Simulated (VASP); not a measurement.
Wanted: the native input for a VASP 6.6.1 run.

```
Task                   : single point
Functional             : LDA
Potentials or basis    : VASP PAW LDA potentials, release 64 (W_sv)
Cutoff                 : 500 eV
k mesh                 : 9 × 9 × 5
Occupations            : fermi-dirac, width 0.15 eV
Spin                   : no spin polarisation
Dipole correction      : no
Further INCAR settings : ALGO = Normal; EDIFF = 1e-06; NBANDS = 13
```

The structure of W lies in POSCAR:

```
W
1.0
    2.8060800000      0.0000000000      0.0000000000
   -1.4030400000      2.4301360000      0.0000000000
    0.0000000000      0.0000000000      4.4839460000
W
1
Direct
    0.6666666667      0.3333333333      0.0000000000
```

These files were run (other wordings do the same):

INCAR

```
  ALGO = Normal
  EDIFF = 1E-6
  ENCUT = 500
  GGA = CA
  GGA_COMPAT = False
  ISIF = 2
  ISMEAR = -1
  LASPH = True
  LCHARG = True
  LELF = True
  LREAL = False
  LVHAR = True
  LWAVE = False
  NBANDS = 13
  NELM = 120
  PREC = Accurate
  SIGMA = 0.15
```

KPOINTS

```
k-points
0
Gamma
  9 9 5
```

Potentials or basis: VASP PAW LDA potentials, release 64 (W_sv).

Run with:

```console
$ cat potpaw_LDA.64/W_sv/POTCAR > POTCAR
$ mpirun -np 1 vasp_std > vasp.out
```

Results of the run:

```yaml
Pressure: -22.2 GPa
Band_gap_on_the_k_mesh: zero (band 7 reaches 4.62 eV, above the bottom of band 8 at 2.64 eV)
```

Caveat: spin-orbit coupling is left out, which moves the levels of the heavy elements.

Run time: 14 s on 1 thread of Intel Xeon 8259CL (shared host), peak memory 0.13 GiB.
